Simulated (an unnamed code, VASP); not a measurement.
**KHF2: VASP beside the unnamed code**

```
K H F
1.0
    -2.80684    2.80684    3.36525
     2.80684   -2.80684    3.36525
     2.80684    2.80684   -3.36525
K H F
2 2 4
Direct
  0.25000 0.25000 0.00000
  0.75000 0.75000 0.00000
  0.50000 0.00000 0.50000
  0.00000 0.50000 0.50000
  0.64343 0.14343 0.78686
  0.14343 0.35657 0.50000
  0.35657 0.85657 0.21314
  0.85657 0.64343 0.50000
```

Alike in both runs: task single point; functional r2SCAN; k mesh 8 × 8 × 8; occupations fermi-dirac, width 0.02 eV; no spin polarisation.

|  | VASP | unnamed code |
| --- | --- | --- |
| version | VASP 6.6.1 | unnamed code |
| potentials or method | VASP PAW PBE potentials, release 64 (K_sv, H, F) | PAW plane waves |
| plane-wave cutoff (eV) | 520 | 500 |
| valence electrons in the cell | 48 | 48 |

The unnamed code gave:

| Property | Result |
| --- | --- |
| gap on the k mesh at the Fermi level (eV) | 8.00 |
| pressure (GPa) | 0.0 |
| traceless stress, the component that is largest in VASP (GPa) | -0.02 |
| rms of the force components (eV/Å) | 0.001 |

What did VASP give for the same quantities?

gap on the k mesh at the Fermi level (eV): 7.98; pressure (GPa): 0.0; traceless stress, the component that is largest in VASP (GPa): -0.22; rms of the force components (eV/Å): 0.034.

VASP's potentials were made for PBE, not for r2SCAN. Atom by atom the forces differ by 0.033 eV/Å (rms over components).

How long it took:

|  | VASP | unnamed code |
| --- | --- | --- |
| wall time | not given | 55 s |
| run on | 1 core | 2 threads |
| processor | AMD EPYC 7R43 (Zen 3) | Arm Neoverse V1 |
| launch command | `mpirun -np 1 vasp_std > vasp.out` | `dft run input.yaml --threads 2 --pin off --max-ram 5632MiB --backend cpu --events-out ev --progress --plain --runs-dir out` |

Each run was timed once on a shared host, so it is rough. A run may also have computed things that aren't shown. The unnamed code was a development build.
